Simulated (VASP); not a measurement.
Crystal: SiC.

```xyz
2
Lattice="0.0000 2.1790 2.1790 2.1790 0.0000 2.1790 2.1790 2.1790 0.0000" Properties=species:S:1:pos:R:3 pbc="T T T"
Si    0.0000    0.0000    0.0000
C     1.0895    1.0895    1.0895
```

- Program: VASP 6.6.1
- Task: relaxation of cell and atoms
- Functional: LDA
- Potentials or basis: VASP PAW LDA potentials, release 64 (Si, C)
- Cutoff: 600 eV
- k mesh: 10 × 10 × 10
- Occupations: gaussian, width 0.02 eV
- Spin: no spin polarisation

At the start: pressure -4.2 GPa; volume 10.35 Å³/atom.

Problem. Where does the relaxation end?

Solution. Over 3 steps the energy falls by 2.6 meV/atom and the volume is 10.15 Å³/atom (-1.9 %); space group F-43m (No. 216, to 0.1 Å) before and after.

Step by step:
| step | energy change (eV) | largest force (eV/Å) | pressure (GPa) | volume (Å³) |
| --- | --- | --- | --- | --- |
| 1 | 0.0000 | 0.0000 | -4.19 | 20.69 |
| 2 | 0.0009 | 0.0000 | 4.84 | 19.89 |
| 3 | -0.0052 | 0.0000 | -0.02 | 20.30 |

Final structure:
```
CELL_PARAMETERS angstrom
0.00000 2.16529 2.16529
2.16529 0.00000 2.16529
2.16529 2.16529 0.00000
ATOMIC_POSITIONS crystal
Si 0.00000 0.00000 0.00000
C 0.25000 0.25000 0.25000
```

The LDA cell relaxation behind this (2 atoms in its input) took 18 s on one MPI rank of Intel Xeon 8481C. Launch command: `mpirun -np 1 vasp_std > vasp.out`. The host was shared with other jobs, which can slow a run.
